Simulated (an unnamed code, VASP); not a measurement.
# BaTiO3: VASP beside the unnamed code

```
CELL_PARAMETERS angstrom
3.98526 0.00000 0.00000
0.00000 3.98526 0.00000
0.00000 0.00000 4.20222
ATOMIC_POSITIONS crystal
Ba 0.00000 0.00000 0.98930
Ti 0.50000 0.50000 0.47205
O 0.50000 0.50000 0.04088
O 0.50000 0.00000 0.52038
O 0.00000 0.50000 0.52038
```

Alike in both runs: functional PBE; k mesh 8 × 8 × 8; occupations gaussian, width 0.02 eV; no spin polarisation.

The unnamed code relaxed the structure, and its values are those at the end. VASP's run is a single point on that final structure, the one shown.

|  | VASP | unnamed code |
| --- | --- | --- |
| version | VASP 6.6.1 | unnamed code |
| potentials or method | VASP PAW PBE potentials, release 64 (Ba_sv, Ti_sv, O_h) | scalar-relativistic, plane waves, PAW |
| plane-wave cutoff (eV) | 1340 | 420 |
| valence electrons in the cell | 40 | 40 |

```csv
,VASP,unnamed code,unnamed code less VASP
gap on the k mesh at the Fermi level (eV),1.79,1.84,+0.050
least direct gap on the mesh (eV),2.36,2.39,+0.032
pressure (GPa),1.4,0.0,-1.35
rms of the force components (eV/Å),0.021,0.000,-0.0211
```

The functional is the same, so the differences come from potentials, cutoffs and numerics.

Spin-orbit coupling is off throughout.

Run times:

|  | VASP | unnamed code |
| --- | --- | --- |
| wall time | not given | 132 s |
| run on | 1 core | 2 threads |
| processor | Intel Xeon 6975P-C (Granite Rapids) | Arm Neoverse V1 |
| launch command | `mpirun -np 1 vasp_std > vasp.out` | `dft run input.yaml --threads 2 --pin off --max-ram 5120MiB --backend cpu --events-out ev --progress --plain --runs-dir out` |

Each run was timed once on a shared host, so it is rough. The unnamed code's time covers its whole relaxation, of 16 steps. The unnamed code was a development build.
